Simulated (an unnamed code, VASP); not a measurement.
## Ga2Mo in VASP and in the unnamed code

```
Ga Mo
1.0
     0.00000    3.56208    3.56208
     3.56208    0.00000    3.56208
     3.56208    3.56208    0.00000
Ga Mo
4 2
Cartesian
  0.8905 0.8905 0.8905
  0.8905 2.6716 2.6716
  2.6716 2.6716 0.8905
  2.6716 0.8905 2.6716
  3.5621 3.5621 3.5621
  5.3431 5.3431 5.3431
```

Alike in both runs: task relaxation of cell and atoms; functional PBE; k mesh 10 × 10 × 10; occupations gaussian, width 0.1 eV; no spin polarisation.

|  | VASP | unnamed code |
| --- | --- | --- |
| version | VASP 6.6.1 | unnamed code |
| potentials or method | VASP PAW PBE potentials, release 64 (Ga_d, Mo_sv) | scalar-relativistic, plane waves, PAW |
| plane-wave cutoff (eV) | 600 | 420 |
| valence electrons in the cell | 80 | 80 |

```tsv
	VASP	unnamed code	unnamed code less VASP
gap on the k mesh at the Fermi level, each at its own relaxed structure (eV)	none	none	-
relaxed volume (Å³/atom)	15.08	15.05	-0.034
relaxed length of the cell vector where the two differ most in proportion (Å)	5.040	5.036	-0.0038
```

A gap of «none» marks a metal or a gap that the smearing closes.

Time and hardware:

|  | VASP | unnamed code |
| --- | --- | --- |
| wall time | not given | 48 s |
| run on | 1 core | 1 thread |
| processor | Intel Xeon 6975P-C (Granite Rapids) | Intel Xeon at 2.7 GHz |
| launch command | `mpirun -np 1 vasp_std > vasp.out` | `dft run input.yaml --threads 1 --pin off --max-ram 2560MiB --backend cpu --events-out ev --progress --plain --runs-dir out` |

Each time is that of a single run on a shared host, so it is rough. The unnamed code's time covers its whole relaxation, of 3 steps. The unnamed code was a development build. These times show the scale of the cost.
